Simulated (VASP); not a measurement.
MgI2, a slab with vacuum:

```xyz
3
Lattice="4.0860 0.0000 0.0000 -2.0430 3.5386 0.0000 0.0000 0.0000 30.9077" Properties=species:S:1:pos:R:3 pbc="T T T"
Mg    0.0000    2.3591    9.0000
I     2.0430    1.1795   10.8409
I     2.0430    1.1795    7.1591
```

Base run:

```yaml
Program: VASP 6.6.1
Functional: r2SCAN
Potentials_or_basis: VASP PAW PBE potentials, release 64 (Mg, I)
Cutoff: 520 eV
k_mesh: 12 × 12 × 1
Occupations: gaussian, width 0.01 eV
Spin: no spin polarisation
```

Its results: band gap on the k mesh 3.53 eV (least direct gap 3.76 eV); largest force 0.017 eV/Å.

The run is repeated on the same cell with these changes: functional from r2SCAN to LDA; potentials or basis from VASP PAW PBE potentials, release 64 (Mg, I) to VASP PAW LDA potentials, release 64 (Mg, I). What comes out?

Band gap on the k mesh 2.83 eV (least direct gap 2.88 eV); largest force 0.245 eV/Å.

Caveats: spin-orbit coupling is left out, which moves the levels of the heavy elements; the PAW data sets were made with another functional, which shifts forces and pressure a little (at least some runs).

A k mesh can miss the band edges.

Wall time of the runs with 3 atoms in the input: LDA single point, 2.4 min; r2SCAN single point, 11 min. They ran on one MPI rank of virtual AMD Turin. Launch command: `mpirun -np 1 vasp_std > vasp.out`. The times give a sense of scale, and aren't a controlled comparison. The hosts were shared with other jobs.
